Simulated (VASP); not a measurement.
# InSb3 (Pm-3m) in VASP: notebook, part 2 of 2

VASP 6.6.1. The steps go on from the part before.

## 3. Single point, PBE

This run uses another cell than the first one, of 27.86 Å³/atom.

INCAR

```
PREC = Accurate
ENCUT = 500
EDIFF = 1E-6
ISMEAR = 1
SIGMA = 0.02
LREAL = F
LASPH = T
NELM = 120
ALGO = Normal
ISIF = 2
LWAVE = F
LCHARG = F
GGA = PE
NBANDS = 22
GGA_COMPAT = F
```

KPOINTS

```
regular mesh
0
Gamma
  3 3 3
```

POSCAR

```
InSb3
1.0
    4.8124295644      0.0000000000      0.0000000000
    0.0000000000      4.8124295644      0.0000000000
    0.0000000000      0.0000000000      4.8124295644
In Sb
1 3
Direct
    0.0000000000      0.0000000000      0.0000000000
    0.0000000000      0.5000000000      0.5000000000
    0.5000000000      0.0000000000      0.5000000000
    0.5000000000      0.5000000000      0.0000000000
```

Potentials or basis: VASP PAW PBE potentials, release 64 (In_d, Sb).

Run with:

```bash
cat potpaw_PBE.64/In_d/POTCAR potpaw_PBE.64/Sb/POTCAR > POTCAR
mpirun -np 1 vasp_std > vasp.out
```

OUTCAR:

```text
PREC = Accurate
   ENCUT = 500
   EDIFF = 1E-6
   ISMEAR = 1
   LREAL = F
   LASPH = T
   NELM = 120
   ISIF = 2
   GGA = PE

 ion  position               nearest neighbor table
   1  0.000  0.000  0.000-   2 3.40   3 3.40   4 3.40   2 3.40   3 3.40   2 3.40   4 3.40   2 3.40
                             3 3.40   4 3.40   3 3.40   4 3.40
   2  0.000  0.500  0.500-   1 3.40   3 3.40   4 3.40   1 3.40   4 3.40   1 3.40   3 3.40   1 3.40
                             3 3.40   4 3.40   4 3.40   3 3.40
   3  0.500  0.000  0.500-   1 3.40   2 3.40   4 3.40   1 3.40   4 3.40   2 3.40   4 3.40   4 3.40
[... 282 lines left out ...]
  --------------------------------------------------------------------------------------
  -------------------------------------------------------------------------------------
  Total       -0.5849975     -0.5849975     -0.5849975      0.0000000     -0.0000000      0.0000000
  in kB       -8.4095245     -8.4095245     -8.4095245      0.0000000     -0.0000000      0.0000000
  external PRESSURE =      -8.4095245 kB  Pullay stress =       0.0000000 kB

 VOLUME and BASIS-vectors are now :
 -----------------------------------------------------------------------------
  energy-cutoff  :      500.00
  volume of cell :      111.45
      direct lattice vectors                 reciprocal lattice vectors
     4.812429564  0.000000000  0.000000000     0.207795249  0.000000000  0.000000000
     0.000000000  4.812429564  0.000000000     0.000000000  0.207795249  0.000000000
     0.000000000  0.000000000  4.812429564     0.000000000  0.000000000  0.207795249

 POSITION                                       TOTAL-FORCE (eV/Angst)
 -----------------------------------------------------------------------------------
      0.00000      0.00000      0.00000         0.000000      0.000000      0.000000
      0.00000      2.40621      2.40621         0.000000      0.000000      0.000000
      2.40621      0.00000      2.40621         0.000000      0.000000      0.000000
      2.40621      2.40621      0.00000         0.000000      0.000000      0.000000
 -----------------------------------------------------------------------------------
    total drift:                                0.000000     -0.000000     -0.000000

  FREE ENERGIE OF THE ION-ELECTRON SYSTEM (eV)
  ---------------------------------------------------
  free  energy   TOTEN  =       -14.3939865649 eV

  energy  without entropy=      -14.3917740672  energy(sigma->0) =      -14.39324907
```

OSZICAR:

```text
N       E                     dE             d eps       ncg     rms          rms(c)
DAV:   1     0.182286242161E+03    0.18229E+03   -0.10822E+04   176   0.114E+03
DAV:   2     0.206956762350E+01   -0.18022E+03   -0.17380E+03   188   0.280E+02
DAV:   3    -0.138111108842E+02   -0.15881E+02   -0.15357E+02   248   0.857E+01
DAV:   4    -0.144156614698E+02   -0.60455E+00   -0.60275E+00   206   0.159E+01
DAV:   5    -0.144393704385E+02   -0.23709E-01   -0.23709E-01   274   0.368E+00    0.339E+00
DAV:   6    -0.144059289108E+02    0.33442E-01   -0.45869E-02   214   0.254E+00    0.190E+00
DAV:   7    -0.143941628623E+02    0.11766E-01   -0.32868E-02   242   0.158E+00    0.156E-01
DAV:   8    -0.143939654703E+02    0.19739E-03   -0.26737E-03   206   0.576E-01    0.496E-02
DAV:   9    -0.143939862605E+02   -0.20790E-04   -0.13194E-04   230   0.901E-02    0.346E-02
DAV:  10    -0.143939865649E+02   -0.30442E-06   -0.69908E-06   206   0.176E-02
   1 F= -.14393987E+02 E0= -.14393249E+02  d E =-.221250E-02
```

It took 4.5 s on 1 thread of Intel Xeon 8481C, shared host; peak memory 0.2 GiB.

What came out:

```yaml
Free_energy: -14.3940 eV
Pressure: -0.8 GPa
Band_gap_on_the_k_mesh: zero (bands 14 and 15 overlap by 1.77 eV)
```

Levels at points of the mesh, in eV from the Fermi level:
| k point | band 10 | band 11 | band 12 | band 13 | band 14 | band 15 | band 16 | band 17 |
| --- | --- | --- | --- | --- | --- | --- | --- | --- |
| (0.00, 0.00, 0.00) | -4.16 | -4.16 | -3.46 | 0.56 | 0.56 | 0.56 | 1.82 | 1.82 |

Caveat: the k points lie up to 0.44 Å⁻¹ apart, too coarse for converged energies and pressures of a metal; spin-orbit coupling is left out, which moves the levels of the heavy elements.

## 4. Single point, PBE

This run uses another cell than the first one, of 27.45 Å³/atom.

INCAR

```
PREC = Accurate ; ENCUT = 500
EDIFF = 1E-6 ; ISMEAR = 1
SIGMA = 0.02 ; LREAL = F
LASPH = T ; NELM = 120
ALGO = Normal ; ISIF = 2
LWAVE = F ; LCHARG = F
GGA = PE ; NBANDS = 22
GGA_COMPAT = F
```

KPOINTS is that of step 3.

POSCAR

```
InSb3
1.0
    4.7886052655      0.0000000000      0.0000000000
    0.0000000000      4.7886052655      0.0000000000
    0.0000000000      0.0000000000      4.7886052655
In Sb
1 3
Direct
    0.0000000000      0.0000000000      0.0000000000
    0.0000000000      0.5000000000      0.5000000000
    0.5000000000      0.0000000000      0.5000000000
    0.5000000000      0.5000000000      0.0000000000
```

Run with:

```bash
cat potpaw_PBE.64/In_d/POTCAR potpaw_PBE.64/Sb/POTCAR > POTCAR
mpirun -np 1 vasp_std > vasp.out
```

Wall time 7 s (1 thread of Intel Xeon 8481C, shared host); peak memory 0.2 GiB.

Results (log left out):

* Free energy: -14.3988 eV
* Pressure: -0.1 GPa
* Band gap on the k mesh: zero (bands 14 and 15 overlap by 1.79 eV)

Levels at points of the mesh, in eV from the Fermi level:
```
           k point  band 10  band 11  band 12  band 13  band 14  band 15  band 16  band 17
(0.00, 0.00, 0.00)    -4.22    -4.22    -3.45     0.59     0.59     0.59     1.86     1.86
```

Caveat: the k points lie up to 0.44 Å⁻¹ apart, too coarse for converged energies and pressures of a metal; spin-orbit coupling is left out, which moves the levels of the heavy elements.

## 5. Relaxation of cell and atoms, PBE

This run uses another cell than the first one, of 27.82 Å³/atom.

INCAR

```
SYSTEM = InSb3
PREC = Accurate
ENCUT = 500
EDIFF = 1E-7
ISMEAR = 1
SIGMA = 0.02
LREAL = .FALSE.
LASPH = .TRUE.
NELM = 120
ALGO = Normal
ISIF = 3
LWAVE = .FALSE.
LCHARG = .FALSE.
GGA = PE
IBRION = 2
NSW = 80
EDIFFG = -0.03
GGA_COMPAT = .FALSE.
NELMIN = 4
```

KPOINTS

```
Automatic mesh
0
G
  3 3 3
  0 0 0
```

POSCAR

```
InSb3
1.0
    4.8100000000      0.0000000000      0.0000000000
    0.0000000000      4.8100000000      0.0000000000
    0.0000000000      0.0000000000      4.8100000000
In Sb
1 3
Direct
    0.0000000000      0.0000000000      0.0000000000
    0.0000000000      0.5000000000      0.5000000000
    0.5000000000      0.0000000000      0.5000000000
    0.5000000000      0.5000000000      0.0000000000
```

Run with:

```bash
cat potpaw_PBE.64/In_d/POTCAR potpaw_PBE.64/Sb/POTCAR > POTCAR
mpirun -np 1 vasp_std > vasp.out
```

Run time: 25 s. Hardware: 1 thread of Intel Xeon 8481C, shared host; peak memory 0.21 GiB.

The run converged. Its results:

| Quantity | Value |
| --- | --- |
| Free energy | -14.3990 eV |
| Relaxed volume | 27.40 Å³/atom |
| Relaxed cell | a = 4.786 Å, b = 4.786 Å, c = 4.786 Å, α = 90.00°, β = 90.00°, γ = 90.00° |
| Space group after relaxing (to 0.1 Å) | Pm-3m (No. 221) |
| Energy gained by relaxing | 1.0 meV/atom |
| Ionic steps | 3 |
| Pressure after relaxing | 0.0 GPa |
| Band gap on the k mesh | zero (bands 14 and 15 overlap by 1.79 eV) |

Step by step:
```tsv
step	energy change (eV)	largest force (eV/Å)	pressure (GPa)	volume (Å³)
1	0.0000	0.0000	-0.78	111.28
2	-0.0038	0.0000	0.24	109.12
3	-0.0042	0.0000	0.00	109.60
```

Final structure:
```
CELL_PARAMETERS angstrom
4.78554 0.00000 0.00000
0.00000 4.78554 0.00000
0.00000 0.00000 4.78554
ATOMIC_POSITIONS crystal
In 0.00000 0.00000 0.00000
Sb 0.00000 0.50000 0.50000
Sb 0.50000 0.00000 0.50000
Sb 0.50000 0.50000 0.00000
```

Levels at points of the mesh, in eV from the Fermi level:
```
           k point  band 10  band 11  band 12  band 13  band 14  band 15  band 16  band 17
(0.00, 0.00, 0.00)    -4.22    -4.22    -3.44     0.59     0.59     0.59     1.86     1.86
```

Caveat: the k points lie up to 0.44 Å⁻¹ apart in the final cell, too coarse for converged energies and pressures of a metal; spin-orbit coupling is left out, which moves the levels of the heavy elements.

## 6. Single point, PBE

This run uses another cell than the first one, of 27.45 Å³/atom.

INCAR

```
SYSTEM = InSb3
  PREC = Accurate
  ENCUT = 500
  EDIFF = 1E-6
  ISMEAR = 1
  SIGMA = 0.02
  LREAL = .False.
  LASPH = .True.
  NELM = 120
  ALGO = Normal
  ISIF = 2
  LWAVE = .False.
  LCHARG = .False.
  GGA = PE
  NBANDS = 22
  GGA_COMPAT = .False.
```

KPOINTS

```
Automatic mesh
0
Gamma
  3 3 3
  0 0 0
```

POSCAR

```
InSb3
1.0
    4.7886052655      0.0000000000      0.0000000000
    0.0000000000      4.7886052655      0.0000000000
    0.0000000000      0.0000000000      4.7886052655
In Sb
1 3
Direct
    0.0000000000      0.0000000000      0.0000000000
    0.0000000000      0.5000000000      0.5000000000
    0.5000000000      0.0000000000      0.5000000000
    0.5000000000      0.5000000000      0.0000000000
```

Potentials or basis: VASP PAW PBE potentials, release 64 (In_d, Sb).

Run with:

```bash
cat potpaw_PBE.64/In_d/POTCAR potpaw_PBE.64/Sb/POTCAR > POTCAR
mpirun -np 1 vasp_std > vasp.out
```

It took 19 s on 1 thread of Intel Xeon 8481C, shared host; peak memory 0.2 GiB.

The run converged. Its results:

| Item | Value |
| --- | --- |
| Free energy | -14.3988 eV |
| Pressure | -0.1 GPa |
| Band gap on the k mesh | zero (bands 14 and 15 overlap by 1.79 eV) |

Levels at points of the mesh, in eV from the Fermi level:
```tsv
k point	band 9	band 10	band 11	band 12	band 13	band 14	band 15	band 16	band 17	band 18
(0.00, 0.00, 0.00)	-4.22	-4.22	-4.22	-3.45	0.59	0.59	0.59	1.86	1.86	1.86
```

Caveat: the k points lie up to 0.44 Å⁻¹ apart, too coarse for converged energies and pressures of a metal; spin-orbit coupling is left out, which moves the levels of the heavy elements.

## 7. Single point, PBE

This run uses another cell than the first one, of 48.60 Å³/atom.

INCAR

```
SYSTEM = InSb3
  ALGO = Normal
  EDIFF = 1E-6
  ENCUT = 500
  GGA = PE
  GGA_COMPAT = .False.
  ISIF = 2
  ISMEAR = 1
  LASPH = .True.
  LCHARG = .False.
  LREAL = .False.
  LWAVE = .False.
  NBANDS = 22
  NELM = 120
  PREC = Accurate
  SIGMA = 0.02
```

KPOINTS

```
k-points
0
Gamma
  3 3 3
  0 0 0
```

POSCAR

```
InSb3
1.0
    5.7929078549      0.0000000000      0.0000000000
    0.0000000000      5.7929078549      0.0000000000
    0.0000000000      0.0000000000      5.7929078549
In Sb
1 3
Direct
    0.0000000000      0.0000000000      0.0000000000
    0.5000000000      0.0000000000      0.0000000000
    0.0000000000      0.0000000000      0.5000000000
    0.0000000000      0.5000000000      0.0000000000
```

Run with:

```bash
cat potpaw_PBE.64/In_d/POTCAR potpaw_PBE.64/Sb/POTCAR > POTCAR
mpirun -np 1 vasp_std > vasp.out
```

It took 38 s on 1 thread of Intel Xeon 8481C, shared host; peak memory 0.25 GiB.

The run converged. Its results:

```
Free energy            : -10.9192 eV
Pressure               : -0.4 GPa
Band gap on the k mesh : zero (bands 14 and 15 overlap by 0.38 eV)
```

Levels at points of the mesh, in eV from the Fermi level:
```
           k point  band 10  band 11  band 12  band 13  band 14  band 15  band 16  band 17  band 18  band 19
(0.00, 0.00, 0.00)    -3.26    -3.26    -1.99     0.39     0.39     0.39     0.78     0.78     0.78     4.14
```

Caveat: the k points lie up to 0.36 Å⁻¹ apart; semilocal functionals underestimate gaps, and a narrow one can read as zero; spin-orbit coupling is left out, which moves the levels of the heavy elements.

## 8. Summary

```tsv
task	cell	gap on the mesh (eV)	pressure (GPa)
single point	a = 5.764 Å, 4 atoms, atomic positions A	none	0.0
single point	a = 4.812 Å, 4 atoms, atomic positions B	none	-0.8
single point	a = 4.789 Å, 4 atoms, atomic positions B	none	-0.1
relaxation of cell and atoms	relaxed from a = 4.810 Å, 4 atoms, atomic positions B	none	0.0
single point	a = 5.793 Å, 4 atoms, atomic positions A	none	-0.4
```

Alike in all rows: level PBE; potentials or basis VASP PAW PBE potentials, release 64 (In_d, Sb); no spin polarisation; k mesh 3 × 3 × 3; cutoff (eV) 500; smearing methfessel-paxton 0.02 eV.

Caveats: all runs use coarse meshes; spin-orbit coupling is left out, which moves the levels of the heavy elements; semilocal functionals underestimate gaps, and a narrow one can read as zero (at least some runs).

Absolute energies hang on the potentials; compare differences alone.
